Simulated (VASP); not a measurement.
# LaSiIr (a cell with a defect) in VASP: single point with PBE

Aim: the single point of LaSiIr (a cell with a defect) with PBE.

Program: VASP 6.6.1. These are calculated values, not measurements. Logs are shortened: lines on timing, memory, paths and dates and some standing lists are left out, and cuts for length are marked.

### Step 1. The cell of the first run

The cell holds a defect, 12 atoms: a = 6.234 Å, b = 6.146 Å, c = 6.186 Å, α = 90.54°, β = 89.27°, γ = 89.33°.

### Step 2. Single point, PBE

File INCAR:

```
SYSTEM = LaSiIr
  ALGO = Normal
  EDIFF = 1E-6
  ENCUT = 400
  GGA = PE
  GGA_COMPAT = .False.
  ISIF = 2
  ISMEAR = -1
  LASPH = .True.
  LCHARG = .False.
  LMAXMIX = 6
  LREAL = .False.
  LWAVE = .False.
  NBANDS = 60
  NELM = 200
  PREC = Accurate
  SIGMA = 0.1
```

File KPOINTS:

```
Automatic mesh
0
Gamma
  3 3 3
  0 0.5 0
```

File POSCAR:

```
LaSiIr
1.0
    6.2339470000      0.0360620000      0.0395610000
    0.0360620000      6.1462130000     -0.0293540000
    0.0395610000     -0.0293540000      6.1856420000
La Ir Si
4 4 4
Direct
    0.1203850000      0.1142560000      0.1382350000
    0.3732300000      0.8753060000      0.6286920000
    0.6147620000      0.3499770000      0.8856830000
    0.8608220000      0.6176570000      0.3636870000
    0.4186650000      0.4223060000      0.4193920000
    0.0672980000      0.5805640000      0.9298290000
    0.5551480000      0.8971920000      0.0800540000
    0.1672910000      0.3386970000      0.6593450000
    0.9198980000      0.1083240000      0.5843540000
    0.8695540000      0.8383670000      0.8282480000
    0.6621600000      0.1530800000      0.3382090000
    0.3616990000      0.6517520000      0.1670750000
```

Potentials or basis: VASP PAW PBE potentials, release 64 (La, Ir, Si).

The run is started by

```console
$ cat potpaw_PBE.64/La/POTCAR potpaw_PBE.64/Ir/POTCAR potpaw_PBE.64/Si/POTCAR > POTCAR
$ mpirun -np 1 vasp_std > vasp.out
```

OUTCAR:

```text
SYSTEM = LaSiIr
   EDIFF = 1E-6
   ENCUT = 400
   GGA = PE
   ISIF = 2
   ISMEAR = -1
   LASPH = .True.
   LREAL = .False.
   NELM = 200
   PREC = Accurate

 ion  position               nearest neighbor table
   1  0.120  0.114  0.138-  10 3.01   9 3.02   7 3.02  11 3.10   6 3.17   5 3.19  12 3.21   8 3.29
                             8 3.51   6 3.53
   2  0.373  0.875  0.629-   7 3.03   5 3.07  11 3.07   8 3.11  12 3.16   9 3.17   6 3.23  10 3.35
                            10 3.37   3 3.66
   3  0.615  0.350  0.886-  12 2.96   9 3.02   7 3.07  11 3.08   8 3.14   5 3.18   6 3.19   5 3.53
                             2 3.66
   4  0.861  0.618  0.364-   6 2.97   5 3.04   7 3.12  11 3.13   8 3.16  10 3.17   9 3.32  12 3.35
                            12 3.36
   5  0.419  0.422  0.419-  12 2.14   8 2.21  11 2.28   4 3.04   2 3.07   3 3.18   1 3.19   3 3.53
[... 6 lines left out ...]
   9  0.920  0.108  0.584-   8 2.16  11 2.24  10 2.27   3 3.02   1 3.02   2 3.17   4 3.32
  10  0.870  0.838  0.828-   6 2.10   9 2.27   7 2.51   1 3.01   4 3.17   2 3.35   2 3.37
  11  0.662  0.153  0.338-   9 2.24   5 2.28   7 2.34   2 3.07   3 3.08   1 3.10   4 3.13
  12  0.362  0.652  0.167-   7 2.02   5 2.14   6 2.41   3 2.96   2 3.16   1 3.21   4 3.35   4 3.36

  LATTYP: Found a triclinic cell.
 ALAT       =     8.6787997329
 B/A-ratio  =     0.7082072496
 C/A-ratio  =     1.0183426426
 COS(alpha) =     0.0015597704
 COS(beta)  =     0.5063623876
 COS(gamma) =     0.7014479608

  Lattice vectors:

 A1 = (  -0.0756230000,  -6.1168590000,  -6.1562880000)
 A2 = (  -0.0360620000,  -6.1462130000,   0.0293540000)
 A3 = (  -6.2735080000,  -0.0067080000,  -6.2252030000)

Analysis of symmetry for initial positions (statically):
=====================================================================
 Subroutine PRICEL returns:
 Original cell was already a primitive cell.

 Routine SETGRP: Setting up the symmetry group for a
 triclinic supercell.

 Subroutine GETGRP returns: Found  1 space group operations
 (whereof  1 operations were pure point group operations)
 out of a pool of  2 trial point group operations.

The static configuration has the point symmetry C_1 .

Analysis of symmetry for dynamics (positions and initial velocities):
=====================================================================
 Subroutine PRICEL returns:
 Original cell was already a primitive cell.

 Routine SETGRP: Setting up the symmetry group for a
 triclinic supercell.

 Subroutine GETGRP returns: Found  1 space group operations
[... 123 lines left out ...]
   NELECT =      96.0000    total number of electrons
   NUPDOWN=      -1.0000    fix difference up-down
   EMIN   =  10.00;   EMAX   =-10.00  energy-range for DOS
   EFERMI =   0.00;   METHOD = LEGACY
   ISMEAR =    -1;   SIGMA  =   0.10  broadening in eV -4-tet -1-fermi 0-gaus
   EFERMI_NEDOS =   21; number of points for ismear=-14 and -15
   IALGO  =     38    algorithm
   IMIX   =      4    mixing-type and parameters
     AMIX     =   0.40;   BMIX     =  1.00
     AMIX_MAG =   1.60;   BMIX_MAG =  1.00
  volume/ion in A,a.u.               =      19.75       133.27
  Fermi-wavevector in a.u.,A,eV,Ry     =   1.211326  2.289073 19.963958  1.467310
  Thomas-Fermi vector in A             =   2.346845
   LORBIT       =      0    0 simple, 1 ext, 2 COOP (PROOUT), +10 PAW based schemes
   GGA     = PE    functional components
   LHFCALC =     F    Hartree Fock is set to
   AEXX    =    0.0000 exact exchange contribution
   IVDW    =     0    specifies the selected vdW correction
   LEPSILON=     F    determine dielectric tensor
   LRPA    =     F    only Hartree local field effects (RPA)
 non-spin polarized calculation
  energy-cutoff  :      400.00
  volume of cell :      236.98
 maximum number of plane-waves:      4317
 NGX is ok and might be reduce to    42
   NGX = 21   NGY = 21   NGZ = 21

 number of electron      96.0000007 magnetization

 Free energy of the ion-electron system (eV)
  ---------------------------------------------------
  ext. energy  EPLUGINS =         0.00000000
  ---------------------------------------------------
  free energy    TOTEN  =       -82.09603597 eV

  energy without entropy =      -81.86371499  energy(sigma->0) =      -81.97987548

 E-fermi :   9.7512     XC(G=0): -11.3253

 val. band max:        9.7479228361   @ k =  -0.3333  -0.1667   0.3333
 cond. band min:       9.7877871842   @ k =   0.3333   0.5000   0.3333
 fundamental gap:      0.0398643481
 Fermi energy:         9.7512076599

 k-point     1 :       0.0000    0.1667   -0.0000
  band No.  band energies     occupation
      1     -22.6527      2.00000
      2     -22.5607      2.00000
      3     -22.5286      2.00000
      4     -22.4876      2.00000
      5      -6.9094      2.00000
      6      -6.8398      2.00000
[... 871 lines left out ...]
     59      11.8834      0.00000
     60      11.9522      0.00000

------------------------ aborting loop because EDIFF is reached ----------------------------------------

  FORCE on cell =-STRESS in cart. coord.  units (eV):
  Direction    XX          YY          ZZ          XY          YZ          ZX
  --------------------------------------------------------------------------------------
  -------------------------------------------------------------------------------------
  Total       33.8966391     39.7583171     32.2056732      4.5773074     -3.6968331     -7.4318495
  in kB      229.1680631    268.7976377    217.7357971     30.9462149    -24.9935128    -50.2451750
  external PRESSURE =     238.5671660 kB  Pullay stress =       0.0000000 kB

 VOLUME and BASIS-vectors are now :
 -----------------------------------------------------------------------------
  energy-cutoff  :      400.00
  volume of cell :      236.98
      direct lattice vectors                 reciprocal lattice vectors
     6.233947000  0.036062000  0.039561000     0.160424028 -0.000946186 -0.001030501
     0.036062000  6.146213000 -0.029354000    -0.000946186  0.162711082  0.000778198
     0.039561000 -0.029354000  6.185642000    -0.001030501  0.000778198  0.161674990

 POSITION                                       TOTAL-FORCE (eV/Angst)
 -----------------------------------------------------------------------------------
      0.76006      0.70253      0.85648         0.406919      0.278055     -0.293257
      2.38313      5.37482      3.87794        -0.232075     -0.098915      0.331478
      3.88005      2.14720      5.49257         0.417070      0.330335     -0.418177
      5.40298      3.81662      2.26556         0.332182      0.348363      0.394973
      2.64176      2.59837      2.59838         4.017357     -0.155566     -1.553731
      0.47725      3.54340      5.73721         1.728847     -0.547698      3.355318
      3.49628      5.53200      0.49081         5.182474      4.675543     -2.107047
      1.08118      2.06838      4.07515        -1.923603     -1.908724      2.143128
      5.76162      0.68180      3.64782        -0.781045     -2.100604     -0.543976
      5.48375      5.15983      5.13304        -3.693948      1.965823     -0.216170
      4.14677      0.95481      2.11374        -0.065453     -0.202434     -0.654215
      2.28493      4.01395      1.02864        -5.388725     -2.584177     -0.438324
 -----------------------------------------------------------------------------------
    total drift:                                0.001194      0.002563      0.001146

  FREE ENERGIE OF THE ION-ELECTRON SYSTEM (eV)
  ---------------------------------------------------
  free  energy   TOTEN  =       -82.0960359684 eV

  energy  without entropy=      -81.8637149906  energy(sigma->0) =      -81.97987548
```

stdout:

```text
POSCAR found type information on POSCAR LaIrSi
 POSCAR found :  3 types and      12 ions
 scaLAPACK will be used
 LDA part: xc-table for (Slater+PW92), standard interpolation
 POSCAR, INCAR and KPOINTS ok, starting setup
 FFT: planning ... GRIDC
 FFT: planning ... GRID_SOFT
 FFT: planning ... GRID
 WAVECAR not read
 entering main loop
```

Run time: 5.9 min. Hardware: 1 thread of Intel Xeon 8481C, shared host; peak memory 0.32 GiB.

Results:

- Free energy: -82.0960 eV
- Pressure: 23.9 GPa
- Largest force: 7.291 eV/Å
- Band gap on the k mesh: zero (bands 48 and 49 overlap by 0.04 eV)

Forces in eV/Å, atoms in the order of the input:
```
La   0.407  0.278 -0.293
La  -0.232 -0.099  0.331
La   0.417  0.330 -0.418
La   0.332  0.348  0.395
Ir   4.017 -0.156 -1.554
Ir   1.729 -0.548  3.355
Ir   5.182  4.676 -2.107
Ir  -1.924 -1.909  2.143
Si  -0.781 -2.101 -0.544
Si  -3.694  1.966 -0.216
Si  -0.065 -0.202 -0.654
Si  -5.389 -2.584 -0.438
```

Caveat: spin-orbit coupling is left out, which moves the levels of the heavy elements.

The gap in the log of VASP goes by the Fermi energy; the results here count the filled bands.